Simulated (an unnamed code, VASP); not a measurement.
# HfZrS4: VASP beside the unnamed code

INCAR

```
SYSTEM = HfZrS4
ALGO = Normal
EDIFF = 1E-7
EDIFFG = -0.04
ENCUT = 600
GGA = PE
IBRION = 2
ISIF = 3
ISMEAR = 0
LASPH = .TRUE.
LCHARG = .FALSE.
LREAL = .FALSE.
LWAVE = .FALSE.
NELM = 100
NSW = 90
PREC = Accurate
SIGMA = 0.1
```

KPOINTS

```
k-points
0
G
  4 6 4
  0 0 0
```

POSCAR

```
HfZrS4
1.0
    5.8727109400      0.0000000000      0.0000000000
    0.0000000000      3.5885029100      0.0000000000
    0.0000000000      0.0000000000      6.2154693600
Zr Hf S
1 1 4
Direct
    0.0000000000      0.5000000000      0.5000000000
    0.0000000000      0.0000000000      0.0000000000
    0.2379099700      0.5000000000      0.8333333300
    0.2379099700      0.0000000000      0.3333333300
    0.7620900300      0.0000000000      0.6666666700
    0.7620900300      0.5000000000      0.1666666700
```

Input for the unnamed code:

```yaml
crystal:
  lattice:
    - [5.87271094, 0.0, 0.0]
    - [0.0, 3.58850291, 0.0]
    - [0.0, 0.0, 6.21546936]
  atoms:
    - { symbol: Zr, position: [0.0, 0.5, 0.5] }
    - { symbol: Hf, position: [0.0, 0.0, 0.0] }
    - { symbol: S, position: [0.23790997, 0.5, 0.83333333] }
    - { symbol: S, position: [0.23790997, 0.0, 0.33333333] }
    - { symbol: S, position: [0.76209003, 0.0, 0.66666667] }
    - { symbol: S, position: [0.76209003, 0.5, 0.16666667] }
basis:
  ecutwfc: 420
kpoints:
  mp_grid: { grid: [4, 6, 4] }
hamiltonian:
  xc: pbe
scf:
  occupations: { method: gaussian, width: 0.1 }
  lower_state_search: "off"
output:
  forces: true
  stress: true
  eigenvalues: true
relax:
  adjacent_minimum: "off"
  f_tol: 0.04
  max_steps: 70
  cell: { stress_tol: 0.4 }
```

Alike in both runs: task relaxation of cell and atoms; functional PBE; k mesh 4 × 6 × 4; occupations gaussian, width 0.1 eV; no spin polarisation.

```csv
,VASP,unnamed code
version,VASP 6.6.1,unnamed code
potentials or method,"VASP PAW PBE potentials, release 64 (Zr_sv, Hf_pv, S), cutoff 600 eV","scalar-relativistic, plane waves, PAW"
valence electrons in the cell,46,62
```

The unnamed code gave:

```
gap on the k mesh at the Fermi level, each at its own relaxed structure (eV) : 1.12
relaxed volume (Å³/atom)                                                     : 25.25
relaxed length of the cell vector where the two differ most in proportion (Å)              : 6.496
```

Q: Which values does VASP return?

A: gap on the k mesh at the Fermi level, each at its own relaxed structure (eV): 1.11; relaxed volume (Å³/atom): 25.62; relaxed length of the cell vector where the two differ most in proportion (Å): 6.620.

VASP's potentials hold 46 valence electrons a cell and the unnamed code's 62, so a difference there can come from the potentials and not from the codes.

Spin-orbit coupling is off throughout. Noted on VASP's run: the volume moved by over 15 %.

How long it took:

|  | VASP | unnamed code |
| --- | --- | --- |
| wall time | not given | 194 s |
| run on | 1 core | 1 thread |
| processor | virtual AMD Turin | Intel Xeon at 2.5 GHz (Skylake/Cascade Lake) |
| launch command | `mpirun -np 1 vasp_std > vasp.out` | `dft run input.yaml --threads 1 --pin off --max-ram 2560MiB --backend cpu --events-out ev --progress --plain --runs-dir out` |

Each time is that of a single run on a shared host, so it is rough. The unnamed code's time covers its whole relaxation, of 6 steps. The unnamed code was a development build.
